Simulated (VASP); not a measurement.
Pd:

```
CELL_PARAMETERS angstrom
0.00000 1.95281 1.95281
1.95281 0.00000 1.95281
1.95281 1.95281 0.00000
ATOMIC_POSITIONS crystal
Pd 0.00000 0.00000 0.00000
```

Base run:

* Program: VASP 6.6.1
* Functional: r2SCAN
* Potentials or basis: VASP PAW PBE potentials, release 64 (Pd)
* Cutoff: 550 eV
* k mesh: 12 × 12 × 12
* Occupations: fermi-dirac, width 0.02 eV
* Spin: no spin polarisation

Its results: band gap on the k mesh zero (bands 5 and 6 overlap by 1.65 eV); pressure 0.7 GPa.

Question: The run is repeated on the same cell with these changes: functional from r2SCAN to PBE; cutoff from 550 eV to 500 eV. What comes out?

Answer: Band gap on the k mesh zero (bands 5 and 6 overlap by 1.56 eV); pressure 4.7 GPa.

Caveats: the PAW data sets were made with another functional, which shifts forces and pressure a little (at least some runs); the cell stands under pressure (at least some runs).

Wall times: PBE single point, 6.9 s; r2SCAN single point, 27 s. They ran on one MPI rank of Intel Xeon 8481C. Launch command: `mpirun -np 1 vasp_std > vasp.out`. This isn't a like-for-like benchmark. The hosts were shared with other jobs.
